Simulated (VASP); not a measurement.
Input of a VASP 6.6.1 run:

File INCAR:

```
PREC     = Accurate       # precision mode
ENCUT    = 600            # plane-wave cutoff, eV
EDIFF    = 1E-6           # SCF threshold, eV
ISMEAR   = 0              # smearing method
SIGMA    = 0.2            # smearing width, eV
LREAL    = F              # projectors in reciprocal space
LASPH    = T              # aspherical terms in the spheres
NELM     = 200            # most SCF steps
ALGO     = Normal         # electronic algorithm
ISIF     = 2              # what is computed and relaxed
LWAVE    = F              # write WAVECAR
LCHARG   = T              # write CHGCAR
GGA      = PE             # functional
LELF     = T              # ELF
LVHAR    = T            
NBANDS   = 48             # bands
GGA_COMPAT= F            
LMAXMIX  = 6              # l up to which the mixer works
```

File KPOINTS:

```
regular mesh
0
Gamma
  6 6 1
```

The input POSCAR:

```
DyMgF
1.0
    3.4910338943      0.0000000000      0.0000000000
    0.0000000000      3.4910338943      0.0000000000
    0.0000000000      0.0000000000     20.6878513732
Dy Mg F
4 4 4
Direct
    0.0000000000      0.5000000000      0.1889054395
    0.0000000000      0.5000000000      0.6889054395
    0.5000000000      0.0000000000      0.3110945605
    0.5000000000      0.0000000000      0.8110945605
    1.0000000000      0.5000000000      0.4420895703
    1.0000000000      0.5000000000      0.9420895703
    0.5000000000      0.0000000000      0.0579104297
    0.5000000000      0.0000000000      0.5579104297
    0.0000000000      0.0000000000      0.0000000000
    0.0000000000      0.0000000000      0.5000000000
    0.5000000000      0.5000000000      0.0000000000
    0.5000000000      0.5000000000      0.5000000000
```

Potentials or basis: VASP PAW PBE potentials, release 64 (Dy_3, Mg, F), 4f in core.

Run with:

```bash
$ cat potpaw_PBE.64/Dy_3/POTCAR potpaw_PBE.64/Mg/POTCAR potpaw_PBE.64/F/POTCAR > POTCAR
$ mpirun -np 1 vasp_std > vasp.out
```

Problem. What does it give for the largest force?

Solution. 0.044 eV/Å.

Problem. What does it give for the band gap on the k mesh?

Solution. Zero (bands 36 and 37 overlap by 0.52 eV).

Problem. What does it give for the pressure?

Solution. -0.2 GPa.

Stress tensor (GPa, compression positive):
```
-0.25  0.00  0.00
 0.00 -0.25  0.00
 0.00  0.00 -0.06
```

Caveat: spin-orbit coupling is left out, which moves the levels of the heavy elements; the 4f electrons are frozen in the core, so they carry no moment and show no levels; the run has no spin polarisation. Spin polarisation is off, so any magnetic state and its effect on volume and gap are missing.

Run time: the PBE single point behind this (12 atoms in its input) needed 87 s of wall time on one MPI rank of Intel Xeon 6975P-C (Granite Rapids). The host was shared, so the time is rough.
